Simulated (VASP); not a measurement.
# Al (P-3m1) in VASP: further runs, part 2 of 3

VASP 6.6.1. The steps go on from the part before.

### 3 Single point, PBEsol (the distance across one plane changed)

Contents of INCAR:

```
SYSTEM = Al
PREC = Accurate
ENCUT = 520
EDIFF = 1E-6
ISMEAR = 0
SIGMA = 0.15
LREAL = .FALSE.
LASPH = .TRUE.
NELM = 100
ALGO = Fast
ISIF = 2
LWAVE = .FALSE.
LCHARG = .FALSE.
GGA = PS
NBANDS = 18
```

Contents of KPOINTS:

```
Automatic mesh
0
G
  19 19 4
  0 0 0
```

Contents of POSCAR:

```
Al
1.0
    2.0239800000     -2.0239800000      0.0000000000
    2.0239800000      0.0000000000     -2.0239800000
    8.3845951346      8.3845951346      8.3845951346
Al
6
Direct
    0.6666666667      0.6666666667      0.0804481382
    0.0000000000      0.0000000000      0.8850904485
    0.3333333333      0.3333333333      0.2413766002
    0.6666666667      0.6666666667      0.5632335244
    0.0000000000      0.0000000000      0.4023050623
    0.3333333333      0.3333333333      0.7241619864
```

Potentials or basis: VASP PAW PBE potentials, release 64 (Al).

The run is started by

```console
$ cat potpaw_PBE.64/Al/POTCAR > POTCAR
$ mpirun -np 1 vasp_std > vasp.out
```

OUTCAR:

```text
SYSTEM = Al
   PREC = Accurate
   ENCUT = 520
   EDIFF = 1E-6
   ISMEAR = 0
   LREAL = .FALSE.
   LASPH = .TRUE.
   NELM = 100
   ISIF = 2
   GGA = PS

 ion  position               nearest neighbor table
   1  0.667  0.667  0.080-   3 2.86   3 2.86   3 2.86   2 3.28   2 3.28   2 3.28
   2  0.000  0.000  0.885-   6 2.86   6 2.86   6 2.86   1 3.28   1 3.28   1 3.28
   3  0.333  0.333  0.241-   1 2.86   1 2.86   1 2.86   5 2.86   5 2.86   5 2.86
   4  0.667  0.667  0.563-   6 2.86   6 2.86   6 2.86   5 2.86   5 2.86   5 2.86
   5  0.000  0.000  0.402-   4 2.86   3 2.86   4 2.86   4 2.86   3 2.86   3 2.86
   6  0.333  0.333  0.724-   4 2.86   4 2.86   4 2.86   2 2.86   2 2.86   2 2.86

  LATTYP: Found a hexagonal cell.
 ALAT       =     2.8623399660
 C/A-ratio  =     5.0736617406

  Lattice vectors:

 A1 = (  -2.0239800000,   0.0000000000,   2.0239800000)
 A2 = (   2.0239800000,  -2.0239800000,  -0.0000000000)
 A3 = (   8.3845951346,   8.3845951346,   8.3845951346)

Analysis of symmetry for initial positions (statically):
=====================================================================
 Subroutine PRICEL returns:
 Original cell was already a primitive cell.

 Routine SETGRP: Setting up the symmetry group for a
 hexagonal supercell.

 Subroutine GETGRP returns: Found 12 space group operations
 (whereof  6 operations were pure point group operations)
 out of a pool of 24 trial point group operations.

The static configuration has the point symmetry C_3v.
 The point group associated with its full space group is D_3d.

Analysis of symmetry for dynamics (positions and initial velocities):
=====================================================================
 Subroutine PRICEL returns:
 Original cell was already a primitive cell.

 Routine SETGRP: Setting up the symmetry group for a
 hexagonal supercell.

 Subroutine GETGRP returns: Found 12 space group operations
 (whereof  6 operations were pure point group operations)
 out of a pool of 24 trial point group operations.

The dynamic configuration has the point symmetry C_3v.
 The point group associated with its full space group is D_3d.

 Subroutine INISYM returns: Found 12 space group operations
 (whereof  6 operations are pure point group operations),
 and found     1 'primitive' translations

----------------------------------------------------------------------------------------

                                     Primitive cell

  volume of cell :     103.0424

  direct lattice vectors                    reciprocal lattice vectors
     2.023980000 -2.023980000  0.000000000     0.164692009 -0.329384019  0.164692009
     2.023980000  0.000000000 -2.023980000     0.164692009  0.164692009 -0.329384019
     8.384595135  8.384595135  8.384595135     0.039755448  0.039755448  0.039755448

  length of vectors
     2.862339966  2.862339966 14.522544774     0.403411388  0.403411388  0.068858455

  position of ions in fractional coordinates (direct lattice)
     0.666666667  0.666666667  0.080448138
     0.000000000  0.000000000  0.885090449
     0.333333333  0.333333333  0.241376600
     0.666666667  0.666666667  0.563233524
     0.000000000  0.000000000  0.402305062
     0.333333333  0.333333333  0.724161986

  ion indices of the primitive-cell ions
   primitive index   ion index
                 1           1
                 2           2
[... 55 lines left out ...]
  0.368421  0.105263 -0.000000     12.000000
  0.421053  0.105263 -0.000000     12.000000
 [... further k-points ...]
   k-points           NKPTS =    150   k-points in BZ     NKDIM =    150   number of bands    NBANDS=     18
   number of dos      NEDOS =    301   number of ions     NIONS =      6
   total plane-waves  NPLWV =  62208
   dimension x,y,z NGX =    24 NGY =   24 NGZ =  108
   dimension x,y,z NGXF=    48 NGYF=   48 NGZF=  216
   ions per type =               6
   NGX,Y,Z   is equivalent  to a cutoff of  13.94, 13.94, 12.36 a.u.
   NGXF,Y,Z  is equivalent  to a cutoff of  27.88, 27.88, 24.73 a.u.
 SYSTEM =  Al
   PREC   = accura    normal or accurate (medium, high low for compatibility)
   ISTART =      0    job   : 0-new  1-cont  2-samecut
   ICHARG =      2    charge: 1-file 2-atom 10-const
   ISPIN  =      1    spin polarized calculation?
   LNONCOLLINEAR =      F non collinear calculations
   LSORBIT =      F    spin-orbit coupling
   LASPH  =      T    aspherical Exc in radial PAW
   ENCUT  =  520.0 eV  38.22 Ry    6.18 a.u.   5.32  5.32 27.00*2*pi/ulx,y,z
   NELM   =    100;   NELMIN=  2; NELMDL= -5     # of ELM steps
   EDIFF  = 0.1E-05   stopping-criterion for ELM
   LREAL  =      F    real-space projection
   EDIFFG = 0.1E-04   stopping-criterion for IOM
   NSW    =      0    number of steps for IOM
   IBRION =     -1    ionic relax: 0-MD 1-quasi-New 2-CG
   NFREE  =      0    steps in history (QN), initial steepest desc. (CG)
   ISIF   =      2    stress and relaxation
   ISYM   =      2    0-nonsym 1-usesym 2-fastsym
   POTIM  = 0.5000    time-step for ionic-motion
   TEBEG  =    0.0;   TEEND  =   0.0 temperature during run
   PSTRESS=    0.0 pullay stress
   NELECT =      18.0000    total number of electrons
   NUPDOWN=      -1.0000    fix difference up-down
   EMIN   =  10.00;   EMAX   =-10.00  energy-range for DOS
   EFERMI =   0.00;   METHOD = LEGACY
   ISMEAR =     0;   SIGMA  =   0.15  broadening in eV -4-tet -1-fermi 0-gaus
   EFERMI_NEDOS =   21; number of points for ismear=-14 and -15
   IALGO  =     68    algorithm
   IMIX   =      4    mixing-type and parameters
     AMIX     =   0.40;   BMIX     =  1.00
     AMIX_MAG =   1.60;   BMIX_MAG =  1.00
  volume/ion in A,a.u.               =      17.17       115.89
  Fermi-wavevector in a.u.,A,eV,Ry     =   0.915153  1.729389 11.394949  0.837505
  Thomas-Fermi vector in A             =   2.039862
   LORBIT       =      0    0 simple, 1 ext, 2 COOP (PROOUT), +10 PAW based schemes
   GGA     = PS    functional components
   LHFCALC =     F    Hartree Fock is set to
   AEXX    =    0.0000 exact exchange contribution
   IVDW    =     0    specifies the selected vdW correction
   LEPSILON=     F    determine dielectric tensor
   LRPA    =     F    only Hartree local field effects (RPA)
 non-spin polarized calculation
 RMM-DIIS sequential band-by-band and
 Gauss-broadening in eV      SIGMA  =   0.15
  energy-cutoff  :      520.00
  volume of cell :      103.04
 maximum number of plane-waves:      2814
 NGX is ok and might be reduce to    24

 number of electron      18.0000000 magnetization

 Free energy of the ion-electron system (eV)
  ---------------------------------------------------
  ext. energy  EPLUGINS =         0.00000000
  ---------------------------------------------------
  free energy    TOTEN  =       -24.34157889 eV

  energy without entropy =      -24.31168463  energy(sigma->0) =      -24.32663176

 E-fermi :   7.5274     XC(G=0): -10.1004

 val. band max:        7.5258617705   @ k =   0.3684  -0.4211   0.2500
 cond. band min:       7.5294187444   @ k =  -0.4211   0.1579   0.5000
 fundamental gap:      0.0035569739
 Fermi energy:         7.5274121593

 k-point     1 :       0.0000    0.0000    0.0000
  band No.  band energies     occupation
      1      -3.4518      2.00000
      2      -2.8620      2.00000
      3      -2.4391      2.00000
      4      -0.7409      2.00000
      5      -0.2886      2.00000
      6       2.7989      2.00000
[... 481 lines left out ...]
      5       3.0661      2.00000
      6       5.7717      2.00000
[... 10 lines left out ...]
     17      11.7452      0.00000
     18      12.2395      0.00000

 [... further k-points ...]

------------------------ aborting loop because EDIFF is reached ----------------------------------------

  FORCE on cell =-STRESS in cart. coord.  units (eV):
  Direction    XX          YY          ZZ          XY          YZ          ZX
  --------------------------------------------------------------------------------------
  -------------------------------------------------------------------------------------
  Total       -2.0511967     -2.0511967     -2.0511967     -0.1294842     -0.1294842     -0.1294842
  in kB      -31.8934950    -31.8934950    -31.8934950     -2.0133140     -2.0133140     -2.0133140
  external PRESSURE =     -31.8934950 kB  Pullay stress =       0.0000000 kB

 VOLUME and BASIS-vectors are now :
 -----------------------------------------------------------------------------
  energy-cutoff  :      520.00
  volume of cell :      103.04
      direct lattice vectors                 reciprocal lattice vectors
     2.023980000 -2.023980000  0.000000000     0.164692009 -0.329384019  0.164692009
     2.023980000  0.000000000 -2.023980000     0.164692009  0.164692009 -0.329384019
     8.384595135  8.384595135  8.384595135     0.039755448  0.039755448  0.039755448

 POSITION                                       TOTAL-FORCE (eV/Angst)
 -----------------------------------------------------------------------------------
      3.37317     -0.67479     -0.67479        -0.295282     -0.295282     -0.295282
      7.42113      7.42113      7.42113         0.295282      0.295282      0.295282
      3.37317      1.34919      1.34919         0.016484      0.016484      0.016484
      7.42113      3.37317      3.37317        -0.006254     -0.006254     -0.006254
      3.37317      3.37317      3.37317         0.006254      0.006254      0.006254
      7.42113      5.39715      5.39715        -0.016484     -0.016484     -0.016484
 -----------------------------------------------------------------------------------
    total drift:                               -0.000004     -0.000004     -0.000004

  FREE ENERGIE OF THE ION-ELECTRON SYSTEM (eV)
  ---------------------------------------------------
  free  energy   TOTEN  =       -24.3415788948 eV

  energy  without entropy=      -24.3116846311  energy(sigma->0) =      -24.32663176
```

It took 3.3 min on 1 thread of AMD EPYC 9R45 (Zen 5), shared host; peak memory 0.33 GiB.

What came out:

| Property | Result |
| --- | --- |
| Free energy | -24.3416 eV |
| Pressure | -3.2 GPa |
| Largest force | 0.511 eV/Å |
| Band gap on the k mesh | zero (bands 9 and 10 overlap by 4.83 eV) |

Forces in eV/Å, atoms in the order of the input:
```
Al  -0.295 -0.295 -0.295
Al   0.295  0.295  0.295
Al   0.016  0.016  0.016
Al  -0.006 -0.006 -0.006
Al   0.006  0.006  0.006
Al  -0.016 -0.016 -0.016
```

Caveat: the cell differs from its parent crystal (the distance across one plane changed); the cell stands under tension; the PAW data sets were made with another functional, which shifts forces and pressure a little.

### 4 Single point, PBEsol (the distance across one plane changed)

Contents of INCAR:

```
SYSTEM = Al
PREC = Accurate
ENCUT = 520
EDIFF = 1E-7
ISMEAR = 0
SIGMA = 0.15
LREAL = .False.
LASPH = .True.
NELM = 60
ALGO = Fast
ISIF = 2
LWAVE = .False.
LCHARG = .False.
GGA = PS
NBANDS = 18
```

Contents of KPOINTS:

```
regular mesh
0
Gamma
  19 19 4
  0 0 0
```

Contents of POSCAR:

```
Al
1.0
    2.0239800000     -2.0239800000      0.0000000000
    2.0239800000      0.0000000000     -2.0239800000
    8.5289327019      8.5289327019      8.5289327019
Al
6
Direct
    0.6666666667      0.6666666667      0.0790866913
    0.0000000000      0.0000000000      0.8701118097
    0.3333333333      0.3333333333      0.2372917150
    0.6666666667      0.6666666667      0.5537017623
    0.0000000000      0.0000000000      0.3954967387
    0.3333333333      0.3333333333      0.7119067860
```

Potentials or basis: VASP PAW PBE potentials, release 64 (Al).

The run is started by

```console
$ cat potpaw_PBE.64/Al/POTCAR > POTCAR
$ mpirun -np 1 vasp_std > vasp.out
```

OUTCAR:

```text
SYSTEM = Al
   PREC = Accurate
   ENCUT = 520
   EDIFF = 1E-7
   ISMEAR = 0
   LREAL = .False.
   LASPH = .True.
   NELM = 60
   ISIF = 2
   GGA = PS

 ion  position               nearest neighbor table
   1  0.667  0.667  0.079-   3 2.86   3 2.86   3 2.86
   2  0.000  0.000  0.870-   6 2.86   6 2.86   6 2.86
   3  0.333  0.333  0.237-   5 2.86   1 2.86   1 2.86   5 2.86   5 2.86   1 2.86
   4  0.667  0.667  0.554-   5 2.86   5 2.86   5 2.86   6 2.86   6 2.86   6 2.86
   5  0.000  0.000  0.395-   4 2.86   4 2.86   4 2.86   3 2.86   3 2.86   3 2.86
   6  0.333  0.333  0.712-   2 2.86   4 2.86   4 2.86   2 2.86   2 2.86   4 2.86

  LATTYP: Found a hexagonal cell.
 ALAT       =     2.8623399660
 C/A-ratio  =     5.1610028682

  Lattice vectors:

 A1 = (  -2.0239800000,   0.0000000000,   2.0239800000)
 A2 = (   2.0239800000,  -2.0239800000,   0.0000000000)
 A3 = (   8.5289327019,   8.5289327019,   8.5289327019)

Analysis of symmetry for initial positions (statically):
=====================================================================
 Subroutine PRICEL returns:
 Original cell was already a primitive cell.

 Routine SETGRP: Setting up the symmetry group for a
 hexagonal supercell.

 Subroutine GETGRP returns: Found 12 space group operations
 (whereof  6 operations were pure point group operations)
 out of a pool of 24 trial point group operations.

The static configuration has the point symmetry C_3v.
 The point group associated with its full space group is D_3d.

Analysis of symmetry for dynamics (positions and initial velocities):
=====================================================================
 Subroutine PRICEL returns:
 Original cell was already a primitive cell.

 Routine SETGRP: Setting up the symmetry group for a
 hexagonal supercell.

 Subroutine GETGRP returns: Found 12 space group operations
 (whereof  6 operations were pure point group operations)
 out of a pool of 24 trial point group operations.

The dynamic configuration has the point symmetry C_3v.
 The point group associated with its full space group is D_3d.

[... 131 lines left out ...]
   GGA     = PS    functional components
   LHFCALC =     F    Hartree Fock is set to
   AEXX    =    0.0000 exact exchange contribution
   IVDW    =     0    specifies the selected vdW correction
   LEPSILON=     F    determine dielectric tensor
   LRPA    =     F    only Hartree local field effects (RPA)
 non-spin polarized calculation
 RMM-DIIS sequential band-by-band and
 Gauss-broadening in eV      SIGMA  =   0.15
  energy-cutoff  :      520.00
  volume of cell :      104.82
 maximum number of plane-waves:      2848
 NGX is ok and might be reduce to    24

 number of electron      18.0000000 magnetization

 Free energy of the ion-electron system (eV)
  ---------------------------------------------------
  ext. energy  EPLUGINS =         0.00000000
  ---------------------------------------------------
  free energy    TOTEN  =       -24.20511086 eV

  energy without entropy =      -24.17610200  energy(sigma->0) =      -24.19060643

 E-fermi :   7.3278     XC(G=0): -10.0248

 val. band max:        7.3257691926   @ k =   0.3684   0.1053   0.0000
 cond. band min:       7.3509292546   @ k =   0.1579   0.0526  -0.0000
 fundamental gap:      0.0251600621
 Fermi energy:         7.3277530605

 k-point     1 :       0.0000    0.0000    0.0000
  band No.  band energies     occupation
      1      -3.6241      2.00000
      2      -3.0656      2.00000
      3      -2.5069      2.00000
      4      -0.9878      2.00000
      5      -0.3133      2.00000
      6       2.4643      2.00000
[... 481 lines left out ...]
      5       3.0418      2.00000
      6       5.5156      2.00000
[... 10 lines left out ...]
     17      11.6002      0.00000
     18      12.0796      0.00000

 [... further k-points ...]

------------------------ aborting loop because EDIFF is reached ----------------------------------------

  FORCE on cell =-STRESS in cart. coord.  units (eV):
  Direction    XX          YY          ZZ          XY          YZ          ZX
  --------------------------------------------------------------------------------------
  -------------------------------------------------------------------------------------
  Total       -2.1744621     -2.1744621     -2.1744621     -0.0446751     -0.0446751     -0.0446751
  in kB      -33.2379354    -33.2379354    -33.2379354     -0.6828847     -0.6828847     -0.6828847
  external PRESSURE =     -33.2379354 kB  Pullay stress =       0.0000000 kB

 VOLUME and BASIS-vectors are now :
 -----------------------------------------------------------------------------
  energy-cutoff  :      520.00
  volume of cell :      104.82
      direct lattice vectors                 reciprocal lattice vectors
     2.023980000 -2.023980000  0.000000000     0.164692009 -0.329384019  0.164692009
     2.023980000  0.000000000 -2.023980000     0.164692009  0.164692009 -0.329384019
     8.528932702  8.528932702  8.528932702     0.039082655  0.039082655  0.039082655

 POSITION                                       TOTAL-FORCE (eV/Angst)
 -----------------------------------------------------------------------------------
      3.37317     -0.67479     -0.67479        -0.283491     -0.283491     -0.283491
      7.42113      7.42113      7.42113         0.283491      0.283491      0.283491
      3.37317      1.34919      1.34919         0.018084      0.018084      0.018084
      7.42113      3.37317      3.37317        -0.004758     -0.004758     -0.004758
      3.37317      3.37317      3.37317         0.004758      0.004758      0.004758
      7.42113      5.39715      5.39715        -0.018084     -0.018084     -0.018084
 -----------------------------------------------------------------------------------
    total drift:                               -0.000000     -0.000000     -0.000000

  FREE ENERGIE OF THE ION-ELECTRON SYSTEM (eV)
  ---------------------------------------------------
  free  energy   TOTEN  =       -24.2051108632 eV

  energy  without entropy=      -24.1761020020  energy(sigma->0) =      -24.19060643
```

OSZICAR:

```text
N       E                     dE             d eps       ncg     rms          rms(c)
DAV:   1     0.114366967697E+02    0.11437E+02   -0.62328E+03  5400   0.795E+02
DAV:   2    -0.231907471772E+02   -0.34627E+02   -0.32851E+02  6918   0.102E+02
DAV:   3    -0.245125641766E+02   -0.13218E+01   -0.12905E+01  7340   0.166E+01
DAV:   4    -0.245277953800E+02   -0.15231E-01   -0.15184E-01  7046   0.198E+00
[... 10 lines left out ...]
RMM:  15    -0.242051107498E+02    0.68615E-06   -0.64916E-07  6266   0.471E-03    0.727E-03
RMM:  16    -0.242051112001E+02   -0.45027E-06   -0.16096E-07  4338   0.249E-03    0.809E-03
RMM:  17    -0.242051110793E+02    0.12077E-06   -0.42008E-08  3499   0.130E-03    0.557E-03
RMM:  18    -0.242051109243E+02    0.15505E-06   -0.14138E-08  3075   0.778E-04    0.190E-03
RMM:  19    -0.242051108632E+02    0.61051E-07   -0.47328E-09  2539   0.469E-04
   1 F= -.24205111E+02 E0= -.24190606E+02  d E =-.290089E-01
```

It took 4.2 min on 1 thread of AMD EPYC 9R45 (Zen 5), shared host; peak memory 0.34 GiB.

What came out:

* Free energy: -24.2051 eV
* Pressure: -3.3 GPa
* Largest force: 0.491 eV/Å
* Band gap on the k mesh: zero (bands 9 and 10 overlap by 4.57 eV)

Forces in eV/Å, atoms in the order of the input:
```
Al  -0.283 -0.283 -0.283
Al   0.283  0.283  0.283
Al   0.018  0.018  0.018
Al  -0.005 -0.005 -0.005
Al   0.005  0.005  0.005
Al  -0.018 -0.018 -0.018
```

Caveat: the cell differs from its parent crystal (the distance across one plane changed); the cell stands under tension; the PAW data sets were made with another functional, which shifts forces and pressure a little.

(Continued in part 3 of 3.)

The gap in the log of VASP goes by the Fermi energy; the results here count the filled bands.